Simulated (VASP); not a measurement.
Runs of VASP 6.6.1 on BaHfO3. The structure is that of space group Pm-3m (No. 221), or close to it. The cells are those of the table. 

| level | spin | cell | k mesh | grid for exact exchange (PRECFOCK) | share of exact exchange | screening parameter | gap on the mesh (eV) | pressure (GPa) |
| --- | --- | --- | --- | --- | --- | --- | --- | --- |
| r2SCAN | off | a = 4.135, b = 4.135, c = 4.199 Å, 5 atoms | 6 × 6 × 6 | - | - | - | 4.10 | 2.0 |
| r2SCAN | off | a = 4.094, b = 4.094, c = 4.222 Å, 5 atoms | 6 × 6 × 6 | - | - | - | 4.08 | (a) |
| HSE06 | off | a = 4.261, b = 4.261, c = 4.137 Å, 5 atoms | 4 × 4 × 4 | Fast | 0.25 | 0.2079 1/Å | 4.86 | -6.0 |
| r2SCAN | non-collinear, zero start, SOC | a = 4.177 Å, 5 atoms | 6 × 6 × 6 | - | - | - | - | -0.6 |
| r2SCAN | off | a = 4.052, b = 4.052, c = 4.247 Å, 5 atoms | 6 × 6 × 6 | - | - | - | (b) | 8.4 |

Alike in all rows: task single point; potentials or basis VASP PAW PBE potentials, release 64 (Ba_sv, Hf_pv, O); cutoff (eV) 520; smearing gaussian 0.01 eV.

Problem. Estimate the missing entries.

Solution. (a) 5.0; (b) 4.06.

Caveats: the PAW data sets were made with another functional, which shifts forces and pressure a little; spin-orbit coupling is left out, which moves the levels of the heavy elements (at least some runs); the stress differs along the axes, from -1 to 8 GPa (at least some runs); the stress differs along the axes, from -8 to -2 GPa (at least some runs); the stress differs along the axes, from -1 to 13 GPa (at least some runs).

A k mesh can miss the band edges, and rows without SOC leave out spin-orbit coupling on Ba, Hf.

Wall times with 5 atoms in the input: r2SCAN single point (3 runs), 2.3 to 3.1 min each on one MPI rank of Intel Xeon Platinum 8488C (Sapphire Rapids); HSE06 single point, 5.9 min on 4 MPI ranks of AMD EPYC 9R45 (Zen 5); r2SCAN single point with spin-orbit coupling, 6.6 min on one MPI rank of Intel Xeon Platinum 8488C (Sapphire Rapids). Launch command of the longest: `mpirun -np 1 vasp_ncl > vasp.out`. This isn't a like-for-like benchmark. The hosts were shared with other jobs.
